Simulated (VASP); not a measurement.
# Fe (Fd-3m) in VASP: notebook, part 2 of 2

VASP 6.6.1. The steps go on from the part before.

### Step 4. Single point, PBEsol, collinear spin, ferromagnetic start (12.20 Å³/atom)

This run uses another cell than the first one, of 12.20 Å³/atom.

INCAR

```
  PREC = Accurate
  ENCUT = 690
  EDIFF = 1E-6
  ISMEAR = -1
  SIGMA = 0.05
  LREAL = False
  LASPH = True
  NELM = 200
  ALGO = Normal
  ISIF = 2
  LWAVE = False
  LCHARG = True
  ISPIN = 2
  MAGMOM = 2.5 2.5
  LORBIT = 11
  LMAXMIX = 4
  GGA = PS
  LELF = True
  LVHAR = True
  NBANDS = 27
  GGA_COMPAT = False
```

KPOINTS

```
regular mesh
0
Gamma
  13 13 13
```

POSCAR

```
Fe
1.0
    0.0000000000      2.3021880946      2.3021880946
    2.3021880946      0.0000000000      2.3021880946
    2.3021880946      2.3021880946      0.0000000000
Fe
2
Direct
    0.1250000000      0.1250000000      0.1250000000
    0.8750000000      0.8750000000      0.8750000000
```

Potentials or basis: VASP PAW PBE potentials, release 64 (Fe_sv).

Started as:

```console
$ cat potpaw_PBE.64/Fe_sv/POTCAR > POTCAR
$ mpirun -np 1 vasp_std > vasp.out
```

OUTCAR:

```text
PREC = Accurate
   ENCUT = 690
   EDIFF = 1E-6
   ISMEAR = -1
   LREAL = False
   LASPH = True
   NELM = 200
   ISIF = 2
   ISPIN = 2
   LORBIT = 11
   GGA = PS

 ion  position               nearest neighbor table
   1  0.125  0.125  0.125-   2 1.99   2 1.99   2 1.99   2 1.99
   2  0.875  0.875  0.875-   1 1.99   1 1.99   1 1.99   1 1.99

  LATTYP: Found a face centered cubic cell.
 ALAT       =     4.6043761892

  Lattice vectors:

 A1 = (   0.0000000000,   2.3021880946,   2.3021880946)
 A2 = (   2.3021880946,   0.0000000000,   2.3021880946)
 A3 = (   2.3021880946,   2.3021880946,   0.0000000000)

Analysis of symmetry for initial positions (statically):
=====================================================================
 Subroutine PRICEL returns:
 Original cell was already a primitive cell.

 Routine SETGRP: Setting up the symmetry group for a
 face centered cubic supercell.

 Subroutine GETGRP returns: Found 48 space group operations
 (whereof 12 operations were pure point group operations)
 out of a pool of 48 trial point group operations.

The static configuration has the point symmetry D_3d.
 The point group associated with its full space group is O_h .

Analysis of symmetry for dynamics (positions and initial velocities):
=====================================================================
 Subroutine PRICEL returns:
 Original cell was already a primitive cell.

 Routine SETGRP: Setting up the symmetry group for a
 face centered cubic supercell.

 Subroutine GETGRP returns: Found 48 space group operations
 (whereof 12 operations were pure point group operations)
 out of a pool of 48 trial point group operations.

The dynamic configuration has the point symmetry D_3d.
 The point group associated with its full space group is O_h .

Analysis of structural, dynamic, and magnetic symmetry:
=====================================================================
 Subroutine PRICEL returns:
 Original cell was already a primitive cell.
[... 152 lines left out ...]
  ext. energy  EPLUGINS =         0.00000000
  ---------------------------------------------------
  free energy    TOTEN  =       -15.21130256 eV

  energy without entropy =      -15.19555392  energy(sigma->0) =      -15.20342824

 E-fermi :  10.7994     XC(G=0): -13.1488

 val. band max:       10.7693138990   @ k =   0.3846   0.3846   0.0000
 cond. band min:      10.8198946501   @ k =   0.2308   0.2308   0.0000
 fundamental gap:      0.0505807511
 Fermi energy:        10.7994275762

 spin component 1

 k-point     1 :       0.0000    0.0000    0.0000
  band No.  band energies     occupation
      1     -76.3535      1.00000
      2     -75.6334      1.00000
      3     -42.7263      1.00000
      4     -42.7263      1.00000
      5     -42.7263      1.00000
      6     -41.7820      1.00000
[... 709 lines left out ...]
     26      31.0397      0.00000
     27      33.8378      0.00000

 [... further k-points ...]

 spin component 2

 k-point     1 :       0.0000    0.0000    0.0000
  band No.  band energies     occupation
      1     -76.3537      1.00000
      2     -75.6336      1.00000
      3     -42.7265      1.00000
      4     -42.7265      1.00000
      5     -42.7265      1.00000
      6     -41.7822      1.00000
[... 709 lines left out ...]
     26      31.0397      0.00000
     27      33.8378      0.00000

 [... further k-points ...]

------------------------ aborting loop because EDIFF is reached ----------------------------------------

  FORCE on cell =-STRESS in cart. coord.  units (eV):
  Direction    XX          YY          ZZ          XY          YZ          ZX
  --------------------------------------------------------------------------------------
  -------------------------------------------------------------------------------------
  Total        4.2824158      4.2824158      4.2824158      0.0000000     -0.0000000      0.0000000
  in kB      281.1557779    281.1557779    281.1557779      0.0000000     -0.0000000      0.0000000
  external PRESSURE =     281.1557779 kB  Pullay stress =       0.0000000 kB

 VOLUME and BASIS-vectors are now :
 -----------------------------------------------------------------------------
  energy-cutoff  :      690.00
  volume of cell :       24.40
      direct lattice vectors                 reciprocal lattice vectors
     0.000000000  2.302188095  2.302188095    -0.217184687  0.217184687  0.217184687
     2.302188095  0.000000000  2.302188095     0.217184687 -0.217184687  0.217184687
     2.302188095  2.302188095  0.000000000     0.217184687  0.217184687 -0.217184687

 POSITION                                       TOTAL-FORCE (eV/Angst)
 -----------------------------------------------------------------------------------
      0.57555      0.57555      0.57555         0.000000     -0.000000     -0.000000
      4.02883      4.02883      4.02883        -0.000000      0.000000      0.000000
 -----------------------------------------------------------------------------------
    total drift:                                0.000000      0.000000     -0.000000

  FREE ENERGIE OF THE ION-ELECTRON SYSTEM (eV)
  ---------------------------------------------------
  free  energy   TOTEN  =       -15.2113025586 eV

  energy  without entropy=      -15.1955539191  energy(sigma->0) =      -15.20342824

 total charge

# of ion       s       p       d       tot
------------------------------------------
    1        2.269   6.040   5.750  14.059
    2        2.269   6.040   5.750  14.059
--------------------------------------------------
tot          4.538  12.080  11.501  28.118

 magnetization (x)

# of ion       s       p       d       tot
------------------------------------------
    1        0.000   0.000  -0.000  -0.000
    2        0.000   0.000  -0.000  -0.000
--------------------------------------------------
tot          0.000   0.000  -0.000  -0.000
```

OSZICAR:

```text
N       E                     dE             d eps       ncg     rms          rms(c)
DAV:   1     0.757255076163E+03    0.75726E+03   -0.22353E+04  9088   0.230E+03
DAV:   2     0.383283072504E+02   -0.71893E+03   -0.68943E+03  9075   0.726E+02
DAV:   3    -0.133551727059E+02   -0.51683E+02   -0.50570E+02  9705   0.251E+02
DAV:   4    -0.150594572417E+02   -0.17043E+01   -0.17032E+01 10792   0.557E+01
DAV:   5    -0.151384362757E+02   -0.78979E-01   -0.78976E-01 10667   0.118E+01    0.233E+01
DAV:   6    -0.153182347608E+02   -0.17980E+00   -0.75840E+00 10690   0.525E+01    0.666E+00
DAV:   7    -0.152069469161E+02    0.11129E+00   -0.10780E+00 10772   0.219E+01    0.289E+00
DAV:   8    -0.152135379308E+02   -0.65910E-02   -0.26585E-02 11607   0.237E+00    0.113E+00
DAV:   9    -0.152117316195E+02    0.18063E-02   -0.55098E-03 13008   0.872E-01    0.535E-01
DAV:  10    -0.152111315752E+02    0.60004E-03   -0.92541E-04 10629   0.479E-01    0.168E-01
DAV:  11    -0.152112971942E+02   -0.16562E-03   -0.16172E-04 12491   0.219E-01    0.300E-02
DAV:  12    -0.152113028818E+02   -0.56876E-05   -0.14007E-05  9317   0.531E-02    0.104E-02
DAV:  13    -0.152113025586E+02    0.32322E-06   -0.60452E-07  6030   0.993E-03
   1 F= -.15211303E+02 E0= -.15203428E+02  d E =-.157486E-01  mag=     0.0001
```

Wall time 3.4 min (1 thread of AMD EPYC 7R43 (Zen 3), shared host); peak memory 0.2 GiB.

Results:

```
Free energy                                           : -15.2113 eV
Pressure                                              : 28.1 GPa
Band gap on the k mesh                                : zero (filled and empty bands overlap)
Net moment                                            : 0.00 μB per cell
Valence electrons inside the program's atomic spheres : Fe 14.06
```

Levels at points of the mesh, in eV from the Fermi level:
Spin up:
```tsv
k point	band 13	band 14	band 15	band 16	band 17	band 18	band 19	band 20
(0.00, 0.00, 0.00)	-2.94	-2.94	-0.47	-0.47	-0.47	1.62	1.62	15.89
```
Spin down:
```
           k point  band 13  band 14  band 15  band 16  band 17  band 18  band 19  band 20
(0.00, 0.00, 0.00)    -2.94    -2.94    -0.47    -0.47    -0.47     1.62     1.62    15.89
```

Caveat: the cell stands under pressure; the moments typed at the start vanished in this run; the PAW data sets were made with another functional, which shifts forces and pressure a little.

### Step 5. Single point, PBEsol (14.99 Å³/atom)

INCAR

```
ALGO = Normal
EDIFF = 1E-6
ENCUT = 600
GGA = PS
GGA_COMPAT = F
ISIF = 2
ISMEAR = -1
LASPH = T
LCHARG = F
LREAL = F
LWAVE = F
NBANDS = 15
NELM = 120
PREC = Accurate
SIGMA = 0.1
```

KPOINTS

```
k-points
0
Gamma
  13 13 13
```

POSCAR

```
Fe
1.0
    0.0000000000      2.4658380575      2.4658380575
    2.4658380575      0.0000000000      2.4658380575
    2.4658380575      2.4658380575      0.0000000000
Fe
2
Direct
    0.1250000000      0.1250000000      0.1250000000
    0.8750000000      0.8750000000      0.8750000000
```

Potentials or basis: VASP PAW PBE potentials, release 64 (Fe).

Started as:

```console
$ cat potpaw_PBE.64/Fe/POTCAR > POTCAR
$ mpirun -np 1 vasp_std > vasp.out
```

Wall time 57 s (1 thread of Intel Xeon 8481C, shared host); peak memory 0.18 GiB.

It converged, with:

| Item | Value |
| --- | --- |
| Free energy | -15.2473 eV |
| Pressure | -12.3 GPa |
| Band gap on the k mesh | zero (bands 8 and 9 overlap by 0.75 eV) |

Levels at points of the mesh, in eV from the Fermi level:
```csv
k point,band 6,band 7,band 8,band 9,band 10,band 11
"(0.00, 0.00, 0.00)",-2.35,-0.39,-0.39,-0.39,1.17,1.17
```

Caveat: the cell stands under tension; the PAW data sets were made with another functional, which shifts forces and pressure a little; the run has no spin polarisation.

The gap in the log of VASP goes by the Fermi energy; the results here count the filled bands.